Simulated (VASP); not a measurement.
Set up this calculation in VASP 6.6.1, as the native input.

```yaml
Task: single point
Functional: PBEsol
Dispersion: D3(BJ)
Potentials_or_basis: VASP PAW PBE potentials, release 64 (Hf_pv, O)
Cutoff: 520 eV
k_mesh: 5 × 6 × 5
Occupations: fermi-dirac, width 0.05 eV
Spin: no spin polarisation
Dipole_correction: no
Further_INCAR_settings: ALGO = Normal; EDIFF = 1e-07; NBANDS = 56
```

The structure of HfO2 lies in POSCAR:

```
HfO2
1.0
    5.1489214240      0.0000000000      0.0000000000
    0.0000000000      4.9371234566      0.0000000000
    0.0000000000      0.0000000000      4.9646674546
Hf O
4 8
Direct
    0.9669940000      0.7325208200      0.7414403500
    0.5330060000      0.7325208200      0.2414403500
    0.4669940000      0.2674791800      0.7414403500
    0.0330060000      0.2674791800      0.2414403500
    0.6321274500      0.9286454000      0.8792672600
    0.8678725500      0.9286454000      0.3792672600
    0.2339485200      0.5398830500      0.4922923900
    0.2660514800      0.5398830500      0.9922923900
    0.7660514800      0.4601169500      0.9922923900
    0.7339485200      0.4601169500      0.4922923900
    0.1321274500      0.0713546000      0.8792672600
    0.3678725500      0.0713546000      0.3792672600
```

The input as run:

INCAR

```
SYSTEM = HfO2
PREC     = Accurate       ! precision mode
ENCUT    = 520            ! plane-wave cutoff, eV
EDIFF    = 1E-7           ! SCF threshold, eV
ISMEAR   = -1             ! smearing method
SIGMA    = 0.05           ! smearing width, eV
LREAL    = .FALSE.        ! projectors in reciprocal space
LASPH    = .TRUE.         ! aspherical terms in the spheres
NELM     = 80             ! most SCF steps
ALGO     = Normal         ! electronic algorithm
ISIF     = 2              ! what is computed and relaxed
LWAVE    = .FALSE.        ! write WAVECAR
LCHARG   = .TRUE.         ! write CHGCAR
GGA      = PS             ! functional
IVDW     = 12             ! dispersion correction
LELF     = .TRUE.         ! ELF
LVHAR    = .TRUE.       
NBANDS   = 56             ! bands
```

KPOINTS

```
Automatic mesh
0
G
  5 6 5
  0 0 0
```

Potentials or basis: VASP PAW PBE potentials, release 64 (Hf_pv, O).

The run is started by

```sh
$ cat potpaw_PBE.64/Hf_pv/POTCAR potpaw_PBE.64/O/POTCAR > POTCAR
$ mpirun -np 1 vasp_std > vasp.out
```

It gave:

```yaml
Pressure: 6.5 GPa
Largest_force: 0.225 eV/Å
Band_gap_on_the_k_mesh: 4.47 eV (least direct gap 4.69 eV)
Dispersion_energy_per_atom: -0.234 eV
```

Caveat: the cell stands under pressure; the PAW data sets were made with another functional, which shifts forces and pressure a little; spin-orbit coupling is left out, which moves the levels of the heavy elements.

It took 3.2 min on 1 thread of AMD EPYC 9R14 (Zen 4) (shared host), peak memory 0.33 GiB.
